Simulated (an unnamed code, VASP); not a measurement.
# Two plane-wave programs on Zr2AlSe4

```
CELL_PARAMETERS angstrom
3.65004 0.00000 0.00000
0.00000 7.07700 0.00000
0.00000 0.00000 6.35454
ATOMIC_POSITIONS crystal
Zr 0.00000 0.00000 0.99136
Zr 0.50000 0.00000 0.51404
Al 0.50000 0.50000 0.15910
Se 0.50000 0.75322 0.84161
Se 0.00000 0.75525 0.32613
Se 0.50000 0.24678 0.84161
Se 0.00000 0.24475 0.32613
```

Alike in both runs: functional PBE; k mesh 6 × 4 × 4; occupations gaussian, width 0.1 eV; no spin polarisation.

The unnamed code relaxed the structure, and its values are those at the end. VASP's run is a single point on that final structure, the one shown.

|  | VASP | unnamed code |
| --- | --- | --- |
| version | VASP 6.6.1 | unnamed code |
| potentials or method | VASP PAW PBE potentials, release 64 (Zr_sv, Al, Se) | scalar-relativistic, plane waves, PAW |
| plane-wave cutoff (eV) | 520 | 420 |
| valence electrons in the cell | 51 | 91 |

|  | VASP | unnamed code | unnamed code less VASP |
| --- | --- | --- | --- |
| gap on the k mesh at the Fermi level (eV) | none | none | - |
| pressure (GPa) | 0.1 | 0.0 | -0.09 |
| rms of the force components (eV/Å) | 0.011 | 0.011 | -0.0002 |

A gap of «none» marks a metal or a gap that the smearing closes. VASP's potentials hold 51 valence electrons a cell and the unnamed code's 91, so a difference there can come from the potentials and not from the codes.

Time and hardware:

- unnamed code: 6.8 min of wall time on 1 thread of an Arm Neoverse N1, started by `dft run input.yaml --threads 1 --pin off --max-ram 2560MiB --backend cpu --events-out ev --progress --plain --runs-dir out`.

Each run was timed once on a host shared with other jobs, which can slow it. The unnamed code's time covers its whole relaxation, of 7 steps. The unnamed code was a development build. These times show the scale of the cost.
